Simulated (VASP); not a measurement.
Here is a VASP 6.6.1 calculation.

File INCAR:

```
PREC = Accurate ; ENCUT = 520
EDIFF = 1E-6 ; ISMEAR = -1
SIGMA = 0.1 ; LREAL = False
LASPH = True ; NELM = 150
ALGO = Normal ; ISIF = 2
LWAVE = False ; LCHARG = False
ISPIN = 2 ; MAGMOM = 4 4 4 4 0 0 0 0
LORBIT = 11 ; LMAXMIX = 4
GGA = PS ; NBANDS = 68
```

KPOINTS

```
regular mesh
0
Gamma
  6 6 6
```

The input POSCAR:

```
MnGe
1.0
    4.5954851800      0.0000000000      0.0000000000
    0.0000000000      4.5954851800      0.0000000000
    0.0000000000      0.0000000000      4.5954851800
Mn Ge
4 4
Direct
    0.6371118200      0.1371118200      0.3628881800
    0.1371118200      0.3628881800      0.6371118200
    0.3628881800      0.6371118200      0.1371118200
    0.8628881800      0.8628881800      0.8628881800
    0.3423633700      0.8423633700      0.6576366300
    0.8423633700      0.6576366300      0.3423633700
    0.6576366300      0.3423633700      0.8423633700
    0.1576366300      0.1576366300      0.1576366300
```

Potentials or basis: VASP PAW PBE potentials, release 64 (Mn_pv, Ge_d).

The run is started by

```console
$ cat potpaw_PBE.64/Mn_pv/POTCAR potpaw_PBE.64/Ge_d/POTCAR > POTCAR
$ mpirun -np 1 vasp_std > vasp.out
```

Problem. What does it give for the pressure?

Solution. 6.6 GPa.

Problem. Predict the net moment.

Solution. 4.67 μB per cell.

Problem. What does it give for the largest force?

Solution. 0.141 eV/Å.

Problem. Predict the site moments.

Solution. Mn +1.24; Ge -0.07 μB.

Forces in eV/Å, atoms in the order of the input:
```
Mn  -0.003 -0.003  0.003
Mn  -0.003  0.003 -0.003
Mn   0.003 -0.003 -0.003
Mn   0.003  0.003  0.003
Ge   0.082  0.082 -0.082
Ge   0.082 -0.082  0.082
Ge  -0.082  0.082  0.082
Ge  -0.082 -0.082 -0.082
```

Caveat: the cell stands under pressure; the PAW data sets were made with another functional, which shifts forces and pressure a little.

The PBEsol single point behind this (8 atoms in its input) needed 8.5 min (wall time) on one MPI rank of Intel Xeon 8481C. The host was shared with other jobs, which can slow a run.
